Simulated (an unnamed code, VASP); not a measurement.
One calculation of Pt, two programs

INCAR

```
SYSTEM = Pt
PREC     = Accurate       ! precision mode
ENCUT    = 520            ! plane-wave cutoff, eV
EDIFF    = 1E-7           ! SCF threshold, eV
ISMEAR   = 0              ! smearing method
SIGMA    = 0.15           ! smearing width, eV
LREAL    = .False.        ! projectors in reciprocal space
LASPH    = .True.         ! aspherical terms in the spheres
NELM     = 100            ! most SCF steps
ALGO     = Fast           ! electronic algorithm
ISIF     = 2              ! what is computed and relaxed
LWAVE    = .False.        ! write WAVECAR
LCHARG   = .True.         ! write CHGCAR
LELF     = .True.         ! ELF
LVHAR    = .True.       
NBANDS   = 11             ! bands
```

Contents of KPOINTS:

```
Automatic mesh
0
Gamma
  22 22 22
  0 0 0
```

POSCAR

```
Pt
1.0
    0.0000000000      1.8734040181      2.1862624892
    1.8734040181      0.0000000000      2.1862624892
    1.8734040181      1.8734040181      0.0000000000
Pt
1
Direct
    0.0000000000      0.0000000000      0.0000000000
```

Input for the unnamed code:

```yaml
crystal:
  lattice:
    - [0.0, 1.8734040181, 2.1862624892]
    - [1.8734040181, 0.0, 2.1862624892]
    - [1.8734040181, 1.8734040181, 0.0]
  atoms:
    - { symbol: Pt, position: [0.0, 0.0, 0.0] }
basis:
  ecutwfc: 420
kpoints:
  mp_grid: { grid: [22, 22, 22] }
hamiltonian:
  xc: lda
  pseudopotentials: { kind: paw, paw: { folder: soft_1 } }
scf:
  occupations: { method: gaussian, width: 0.15 }
output:
  forces: true
  stress: true
  eigenvalues: true
```

Alike in both runs: task single point; functional LDA; k mesh 22 × 22 × 22; occupations gaussian, width 0.15 eV; no spin polarisation.

|  | VASP | unnamed code |
| --- | --- | --- |
| version | VASP 6.6.1 | unnamed code |
| potentials or method | VASP PAW LDA potentials, release 64 (Pt), cutoff 520 eV | scalar-relativistic, plane waves, PAW |
| valence electrons in the cell | 10 | 18 |

VASP gave:

| Property | Result |
| --- | --- |
| gap on the k mesh at the Fermi level (eV) | none |
| pressure (GPa) | -6.6 |
| traceless stress, the component that is largest in VASP (GPa) | -13.76 |

**Question.** Which values does the unnamed code return?

**Answer.** gap on the k mesh at the Fermi level (eV): none; pressure (GPa): -7.3; traceless stress, the component that is largest in VASP (GPa): -13.73.

LDA's correlation is that of Perdew and Zunger in VASP and of Perdew and Wang (1992) in the unnamed code. A gap of «none» marks a metal or a gap that the smearing closes. VASP's potentials hold 10 valence electrons a cell and the unnamed code's 18, so a difference there can come from the potentials and not from the codes.

Spin-orbit coupling is off throughout.

How long it took:

- unnamed code: 4.7 s of wall time on 1 thread of an Intel Xeon 6975P-C (Granite Rapids), started by `dft run input.yaml --threads 1 --pin off --max-ram 2048MiB --backend cpu --events-out ev --progress --plain --runs-dir out`.

Each time is that of a single run on a shared host, so it is rough. A run may also have computed things that aren't shown. The unnamed code was a development build.
